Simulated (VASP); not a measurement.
Set up this calculation in VASP 6.6.1, as the native input.

```
Task                   : single point
Functional             : PBE
Potentials or basis    : VASP PAW PBE potentials, release 64 (Zr_sv, V_sv)
Cutoff                 : 520 eV
k mesh                 : 12 × 12 × 12
Occupations            : gaussian, width 0.1 eV
Spin                   : no spin polarisation
Dipole correction      : no
Further INCAR settings : ALGO = Fast; EDIFF = 1e-06; NBANDS = 34
```

The structure of ZrV3 lies in POSCAR:

```
ZrV3
1.0
    4.0139748743      0.0000000000      0.0000000000
    0.0000000000      4.0139748743      0.0000000000
    0.0000000000      0.0000000000      4.0139748743
Zr V
1 3
Direct
    0.0000000000      0.0000000000      0.0000000000
    0.0000000000      0.5000000000      0.5000000000
    0.5000000000      0.0000000000      0.5000000000
    0.5000000000      0.5000000000      0.0000000000
```

These files were run (other wordings do the same):

INCAR

```
ALGO = Fast
EDIFF = 1E-6
ENCUT = 520
GGA = PE
ISIF = 2
ISMEAR = 0
LASPH = T
LCHARG = T
LELF = T
LREAL = F
LVHAR = T
LWAVE = F
NBANDS = 34
NELM = 60
PREC = Accurate
SIGMA = 0.1
```

KPOINTS

```
k-points
0
Gamma
  12 12 12
```

Potentials or basis: VASP PAW PBE potentials, release 64 (Zr_sv, V_sv).

Command:

```bash
$ cat potpaw_PBE.64/Zr_sv/POTCAR potpaw_PBE.64/V_sv/POTCAR > POTCAR
$ mpirun -np 1 vasp_std > vasp.out
```

Results of the run:

The pressure is 0.1 GPa and the band gap on the k mesh is zero (an odd number of electrons rules out a gap without spin polarisation).

Run time: 3.3 min on 1 thread of Intel(R) Xeon(R) 6975P-C (Granite Rapids) (shared host), peak memory 0.27 GiB.
